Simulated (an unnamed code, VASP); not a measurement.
**Two plane-wave programs on ZnSe**

File INCAR:

```
SYSTEM = ZnSe
PREC = Accurate
ENCUT = 400
EDIFF = 1E-6
ISMEAR = 0
SIGMA = 0.05
LREAL = .False.
LASPH = .True.
NELM = 120
ALGO = Normal
ISIF = 2
LWAVE = .False.
LCHARG = .False.
LDIPOL = .True.
IDIPOL = 3
DIPOL = 0.5 0.5 0.382
GGA = PE
IVDW = 12
NBANDS = 26
GGA_COMPAT = .False.
NELMDL = -8
```

KPOINTS

```
Automatic mesh
0
Gamma
  9 9 1
  0 0 0
```

POSCAR

```
ZnSe
1.0
    4.0653987105      0.0000000000      0.0000000000
   -2.0326993553      3.5207385598      0.0000000000
    0.0000000000      0.0000000000     18.0124956059
Zn Se
2 2
Direct
    0.3333333333      0.6666666667      0.2640526836
    0.0000000000      1.2222222222      0.5142261133
    0.6666666667      0.3333333333      0.2498265703
    0.3333333333      0.8888888889      0.5000000000
```

Input for the unnamed code:

```yaml
crystal:
  lattice:
    - [4.0653987105, 0.0, 0.0]
    - [-2.0326993553, 3.5207385598, 0.0]
    - [0.0, 0.0, 18.0124956059]
  atoms:
    - { symbol: Zn, position: [0.3333333333, 0.6666666667, 0.2640526836] }
    - { symbol: Se, position: [0.6666666667, 0.3333333333, 0.2498265703] }
    - { symbol: Zn, position: [0.0, 1.2222222222, 0.5142261133] }
    - { symbol: Se, position: [0.3333333333, 0.8888888889, 0.5] }
basis:
  ecutwfc: 420
kpoints:
  mp_grid: { grid: [9, 9, 1] }
hamiltonian:
  xc: pbe
  pseudopotentials: { kind: paw, paw: { folder: soft_1 } }
  dispersion: d3bj
scf:
  occupations: { method: gaussian, width: 0.05 }
output:
  forces: true
  eigenvalues: true
  write_density: true
  write_potential: true
  elf: true
  volumetric_format: npy
efield:
  axis: 3
  dipole_correction: true
  ramp_width: 0.04
```

Alike in both runs: task single point; functional PBE; dispersion D3(BJ); k mesh 9 × 9 × 1; occupations gaussian, width 0.05 eV; no spin polarisation.

```csv
,VASP,unnamed code
version,VASP 6.6.1,unnamed code
potentials or method,"VASP PAW PBE potentials, release 64 (Zn, Se), cutoff 400 eV","scalar-relativistic, plane waves, PAW"
valence electrons in the cell,36,56
```

```csv
,VASP,unnamed code,unnamed code less VASP
gap on the k mesh at the Fermi level (eV),1.27,1.27,-0.001
least direct gap on the mesh (eV),1.27,1.27,-0.001
rms of the force components (eV/Å),0.037,0.035,-0.0011
```

VASP's potentials hold 36 valence electrons a cell and the unnamed code's 56, so a difference there can come from the potentials and not from the codes. The unnamed code's warnings: xc potential rough in thin density.

Run times:

- unnamed code: 39 s of wall time on 1 thread of an Arm Neoverse V2, started by `dft run input.yaml --threads 1 --pin off --max-ram 3072MiB --backend cpu --events-out ev --progress --plain --runs-dir out`.

Each run was timed once on a host shared with other jobs, which can slow it. A run may also have computed things that aren't shown. The unnamed code was a development build. These times show the scale of the cost.
